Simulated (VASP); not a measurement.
# Ti2AgSb3 (Immm) in VASP: single point with PBEsol

Aim: the single point of Ti2AgSb3 with PBEsol.

Program: VASP 6.6.1. These are calculated values, not measurements. Logs are shortened: lines on timing, memory, paths and dates and some standing lists are left out, and cuts for length are marked.

## Step 1: The cell of the first run

The structure is orthorhombic, space group Immm (No. 71). The conventional cell has a = 3.904 Å, b = 5.544 Å, c = 12.318 Å, α = 90.00°, β = 90.00°, γ = 90.00°. Ti (site symmetry mm2) has 6 Sb at 2.77 to 2.81 Å within 3.7 Å. Ag (site symmetry mmm) has 6 Sb at 2.77 to 2.92 Å within 3.7 Å. Sb (site symmetry mmm) has 2 Ag at 2.77 Å and 4 Ti at 2.77 Å within 3.7 Å. Sb (site symmetry mm2) has 4 Ti at 2.78 to 2.81 Å and 2 Ag at 2.92 Å within 3.7 Å.

## Step 2: Single point, PBEsol

File INCAR:

```
ALGO = Normal ; EDIFF = 1E-6
ENCUT = 500 ; GGA = PS
GGA_COMPAT = False ; ISIF = 2
ISMEAR = -1 ; LASPH = True
LCHARG = True ; LELF = True
LREAL = False ; LVHAR = True
LWAVE = False ; NBANDS = 34
NELM = 120 ; PREC = Accurate
SIGMA = 0.03
```

File KPOINTS:

```
k-points
0
Gamma
  6 6 6
```

File POSCAR:

```
Ti2AgSb3
1.0
   -1.9518567835      2.7718665759      6.1589151095
    1.9518567835     -2.7718665759      6.1589151095
    1.9518567835      2.7718665759     -6.1589151095
Ti Ag Sb
2 1 3
Direct
    0.6600838695      0.6600838695      0.0000000000
    0.3399161305      0.3399161305      0.0000000000
    0.0000000000      0.0000000000      0.0000000000
    0.5000000000      0.0000000000      0.5000000000
    0.1758736278      0.6758736278      0.5000000000
    0.8241263722      0.3241263722      0.5000000000
```

Potentials or basis: VASP PAW PBE potentials, release 64 (Ti_sv, Ag, Sb).

Run with:

```console
$ cat potpaw_PBE.64/Ti_sv/POTCAR potpaw_PBE.64/Ag/POTCAR potpaw_PBE.64/Sb/POTCAR > POTCAR
$ mpirun -np 1 vasp_std > vasp.out
```

OUTCAR:

```text
EDIFF = 1E-6
   ENCUT = 500
   GGA = PS
   ISIF = 2
   ISMEAR = -1
   LASPH = True
   LREAL = False
   NELM = 120
   PREC = Accurate

 ion  position               nearest neighbor table
   1  0.660  0.660  0.000-   4 2.77   4 2.77   5 2.78   5 2.78   6 2.81   6 2.81
   2  0.340  0.340  0.000-   4 2.77   4 2.77   6 2.78   6 2.78   5 2.81   5 2.81
   3  0.000  0.000  0.000-   4 2.77   4 2.77   5 2.92   6 2.92   6 2.92   5 2.92
   4  0.500  0.000  0.500-   3 2.77   3 2.77   2 2.77   1 2.77   2 2.77   1 2.77
   5  0.176  0.676  0.500-   1 2.78   1 2.78   2 2.81   2 2.81   3 2.92   3 2.92
   6  0.824  0.324  0.500-   2 2.78   2 2.78   1 2.81   1 2.81   3 2.92   3 2.92

  LATTYP: Found a body centered orthorhombic cell.
 ALAT       =     3.9037135670
 B/A-ratio  =     1.4201178075
 C/A-ratio  =     3.1554134307

  Lattice vectors:

 A1 = (  -1.9518567835,   2.7718665759,   6.1589151095)
 A2 = (   1.9518567835,  -2.7718665759,   6.1589151095)
 A3 = (   1.9518567835,   2.7718665759,  -6.1589151095)

Analysis of symmetry for initial positions (statically):
=====================================================================
 Subroutine PRICEL returns:
 Original cell was already a primitive cell.

 Routine SETGRP: Setting up the symmetry group for a
 body centered orthorhombic supercell.

 Subroutine GETGRP returns: Found  8 space group operations
 (whereof  8 operations were pure point group operations)
 out of a pool of  8 trial point group operations.

The static configuration has the point symmetry D_2h.

Analysis of symmetry for dynamics (positions and initial velocities):
=====================================================================
 Subroutine PRICEL returns:
 Original cell was already a primitive cell.

 Routine SETGRP: Setting up the symmetry group for a
 body centered orthorhombic supercell.

 Subroutine GETGRP returns: Found  8 space group operations
 (whereof  8 operations were pure point group operations)
 out of a pool of  8 trial point group operations.

The dynamic configuration has the point symmetry D_2h.

 Subroutine INISYM returns: Found  8 space group operations
 (whereof  8 operations are pure point group operations),
 and found     1 'primitive' translations

----------------------------------------------------------------------------------------

                                     Primitive cell

  volume of cell :     133.2860

  direct lattice vectors                    reciprocal lattice vectors
    -1.951856784  2.771866576  6.158915109     0.000000000  0.180383863  0.081183129
     1.951856784 -2.771866576  6.158915109     0.256166336  0.000000000  0.081183129
     1.951856784  2.771866576 -6.158915109     0.256166336  0.180383863  0.000000000

  length of vectors
     7.030307571  7.030307571  7.030307571     0.197810612  0.268722705  0.313304212

  position of ions in fractional coordinates (direct lattice)
     0.660083869  0.660083869  0.000000000
     0.339916131  0.339916131  0.000000000
     0.000000000  0.000000000  0.000000000
     0.500000000  0.000000000  0.500000000
     0.175873628  0.675873628  0.500000000
     0.824126372  0.324126372  0.500000000

  ion indices of the primitive-cell ions
   primitive index   ion index
                 1           1
                 2           2
                 3           3
                 4           4
                 5           5
                 6           6

----------------------------------------------------------------------------------------

 KPOINTS: k-points

Automatic generation of k-mesh.
 Grid dimensions read from file:
 generate k-points for:    6    6    6

 Generating k-lattice:

  Cartesian coordinates                     Fractional coordinates (reciprocal lattice)
     0.000000000  0.030063977  0.013530522     0.166666667  0.000000000  0.000000000
     0.042694389  0.000000000  0.013530522     0.000000000  0.166666667  0.000000000
     0.042694389  0.030063977  0.000000000     0.000000000  0.000000000  0.166666667

  Length of vectors
     0.032968435  0.044787117  0.052217369

  Shift w.r.t. Gamma in fractional coordinates (k-lattice)
     0.000000000  0.000000000  0.000000000

 Subroutine IBZKPT returns following result:
 ===========================================

 Found     46 irreducible k-points:

 Following reciprocal coordinates:
            Coordinates               Weight
  0.000000  0.000000  0.000000      1.000000
  0.166667  0.000000  0.000000      4.000000
  0.333333  0.000000  0.000000      4.000000
  0.500000  0.000000 -0.000000      2.000000
 -0.000000  0.166667  0.000000      4.000000
  0.166667  0.166667  0.000000      8.000000
[... 16 lines left out ...]
 -0.166667  0.166667  0.166667      2.000000
  0.166667  0.333333  0.166667      4.000000
 [... further k-points ...]
   k-points           NKPTS =     46   k-points in BZ     NKDIM =     46   number of bands    NBANDS=     34
   number of dos      NEDOS =    301   number of ions     NIONS =      6
   total plane-waves  NPLWV = 157464
   dimension x,y,z NGX =    54 NGY =   54 NGZ =   54
   dimension x,y,z NGXF=   108 NGYF=  108 NGZF=  108
   ions per type =               2   1   3
   NGX,Y,Z   is equivalent  to a cutoff of  12.77, 12.77, 12.77 a.u.
   NGXF,Y,Z  is equivalent  to a cutoff of  25.54, 25.54, 25.54 a.u.
 SYSTEM =  unknown system
   PREC   = accura    normal or accurate (medium, high low for compatibility)
   ISTART =      0    job   : 0-new  1-cont  2-samecut
   ICHARG =      2    charge: 1-file 2-atom 10-const
   ISPIN  =      1    spin polarized calculation?
   LNONCOLLINEAR =      F non collinear calculations
   LSORBIT =      F    spin-orbit coupling
   LASPH  =      T    aspherical Exc in radial PAW
   ENCUT  =  500.0 eV  36.75 Ry    6.06 a.u.  12.82 12.82 12.82*2*pi/ulx,y,z
   NELM   =    120;   NELMIN=  2; NELMDL= -5     # of ELM steps
   EDIFF  = 0.1E-05   stopping-criterion for ELM
   LREAL  =      F    real-space projection
   EDIFFG = 0.1E-04   stopping-criterion for IOM
   NSW    =      0    number of steps for IOM
   IBRION =     -1    ionic relax: 0-MD 1-quasi-New 2-CG
   NFREE  =      0    steps in history (QN), initial steepest desc. (CG)
   ISIF   =      2    stress and relaxation
   ISYM   =      2    0-nonsym 1-usesym 2-fastsym
   POTIM  = 0.5000    time-step for ionic-motion
   TEBEG  =    0.0;   TEEND  =   0.0 temperature during run
   PSTRESS=    0.0 pullay stress
   NELECT =      50.0000    total number of electrons
   NUPDOWN=      -1.0000    fix difference up-down
   EMIN   =  10.00;   EMAX   =-10.00  energy-range for DOS
   EFERMI =   0.00;   METHOD = LEGACY
   ISMEAR =    -1;   SIGMA  =   0.03  broadening in eV -4-tet -1-fermi 0-gaus
   EFERMI_NEDOS =   21; number of points for ismear=-14 and -15
   IALGO  =     38    algorithm
   IMIX   =      4    mixing-type and parameters
     AMIX     =   0.40;   BMIX     =  1.00
     AMIX_MAG =   1.60;   BMIX_MAG =  1.00
  volume/ion in A,a.u.               =      22.21       149.91
  Fermi-wavevector in a.u.,A,eV,Ry     =   1.180692  2.231185 18.966983  1.394034
  Thomas-Fermi vector in A             =   2.316980
   LORBIT       =      0    0 simple, 1 ext, 2 COOP (PROOUT), +10 PAW based schemes
   GGA     = PS    functional components
   LHFCALC =     F    Hartree Fock is set to
   AEXX    =    0.0000 exact exchange contribution
   IVDW    =     0    specifies the selected vdW correction
   LEPSILON=     F    determine dielectric tensor
   LRPA    =     F    only Hartree local field effects (RPA)
 non-spin polarized calculation
  energy-cutoff  :      500.00
  volume of cell :      133.29
 maximum number of plane-waves:      3408
 NGX is ok and might be reduce to    54

 number of electron      49.9999996 magnetization

 Free energy of the ion-electron system (eV)
  ---------------------------------------------------
  ext. energy  EPLUGINS =         0.00000000
  ---------------------------------------------------
  free energy    TOTEN  =       -34.30138485 eV

  energy without entropy =      -34.29000494  energy(sigma->0) =      -34.29569490

 E-fermi :   8.1687     XC(G=0): -10.8230

 val. band max:        8.1683627512   @ k =  -0.3333   0.3333   0.1667
 cond. band min:       8.1803625369   @ k =   0.1667   0.5000   0.0000
 fundamental gap:      0.0119997856
 Fermi energy:         8.1687034905

 k-point     1 :       0.0000    0.0000    0.0000
  band No.  band energies     occupation
      1     -49.0967      2.00000
      2     -49.0950      2.00000
      3     -25.5403      2.00000
      4     -25.5304      2.00000
      5     -25.4477      2.00000
      6     -25.4466      2.00000
[... 26 lines left out ...]
     33       9.8687      0.00000
     34      10.0183      0.00000

 k-point     2 :       0.1667    0.0000    0.0000
  band No.  band energies     occupation
      1     -49.0966      2.00000
      2     -49.0952      2.00000
      3     -25.5394      2.00000
      4     -25.5308      2.00000
      5     -25.4480      2.00000
      6     -25.4462      2.00000
[... 26 lines left out ...]
     33      10.2548      0.00000
     34      10.2643      0.00000

 k-point     3 :       0.3333    0.0000    0.0000
  band No.  band energies     occupation
      1     -49.0964      2.00000
      2     -49.0955      2.00000
      3     -25.5370      2.00000
      4     -25.5320      2.00000
      5     -25.4485      2.00000
      6     -25.4457      2.00000
[... 26 lines left out ...]
     33      10.9324      0.00000
     34      11.4195      0.00000
[... 704 lines left out ...]
 k-point    23 :      -0.1667    0.1667    0.1667
  band No.  band energies     occupation
      1     -49.0957      2.00000
      2     -49.0945      2.00000
      3     -25.5366      2.00000
      4     -25.5319      2.00000
      5     -25.4636      2.00000
      6     -25.4632      2.00000
[... 26 lines left out ...]
     33       9.6332      0.00000
     34       9.6472      0.00000

 k-point    24 :       0.1667    0.3333    0.1667
  band No.  band energies     occupation
      1     -49.0952      2.00000
      2     -49.0947      2.00000
      3     -25.5334      2.00000
      4     -25.5329      2.00000
      5     -25.4686      2.00000
      6     -25.4673      2.00000
[... 26 lines left out ...]
     33      10.6861      0.00000
     34      10.8730      0.00000

 [... further k-points ...]

------------------------ aborting loop because EDIFF is reached ----------------------------------------

  FORCE on cell =-STRESS in cart. coord.  units (eV):
  Direction    XX          YY          ZZ          XY          YZ          ZX
  --------------------------------------------------------------------------------------
  -------------------------------------------------------------------------------------
  Total        0.0371136      0.0211906      0.0347411      0.0000000      0.0000000      0.0000000
  in kB        0.4461274      0.2547231      0.4176093      0.0000000      0.0000000      0.0000000
  external PRESSURE =       0.3728199 kB  Pullay stress =       0.0000000 kB

 VOLUME and BASIS-vectors are now :
 -----------------------------------------------------------------------------
  energy-cutoff  :      500.00
  volume of cell :      133.29
      direct lattice vectors                 reciprocal lattice vectors
    -1.951856784  2.771866576  6.158915109     0.000000000  0.180383863  0.081183129
     1.951856784 -2.771866576  6.158915109     0.256166336  0.000000000  0.081183129
     1.951856784  2.771866576 -6.158915109     0.256166336  0.180383863  0.000000000

 POSITION                                       TOTAL-FORCE (eV/Angst)
 -----------------------------------------------------------------------------------
      0.00000      0.00000      8.13080         0.000000     -0.000000     -0.001523
      0.00000      0.00000      4.18703        -0.000000      0.000000      0.001523
      0.00000      0.00000      0.00000         0.000000      0.000000      0.000000
      0.00000      2.77187      0.00000         0.000000      0.000000      0.000000
      1.95186      0.00000      2.16638         0.000000     -0.000000     -0.013982
      0.00000      2.77187      3.99253        -0.000000      0.000000      0.013982
 -----------------------------------------------------------------------------------
    total drift:                                0.000000      0.000000     -0.000000

  FREE ENERGIE OF THE ION-ELECTRON SYSTEM (eV)
  ---------------------------------------------------
  free  energy   TOTEN  =       -34.3013848509 eV

  energy  without entropy=      -34.2900049403  energy(sigma->0) =      -34.29569490
```

Wall time 9.4 min (1 thread of Intel Xeon (Emerald Rapids), shared host); peak memory 0.48 GiB.

What came out:

| Property | Result |
| --- | --- |
| Free energy | -34.3014 eV |
| Pressure | 0.0 GPa |
| Largest force | 0.014 eV/Å |
| Band gap on the k mesh | zero (bands 25 and 26 overlap by 0.59 eV) |

Forces on the atoms (eV/Å):
```
Ti   0.000  0.000 -0.002
Ti   0.000  0.000  0.002
Ag   0.000  0.000  0.000
Sb   0.000  0.000  0.000
Sb   0.000  0.000 -0.014
Sb   0.000  0.000  0.014
```

Caveat: the PAW data sets were made with another functional, which shifts forces and pressure a little; spin-orbit coupling is left out, which moves the levels of the heavy elements.
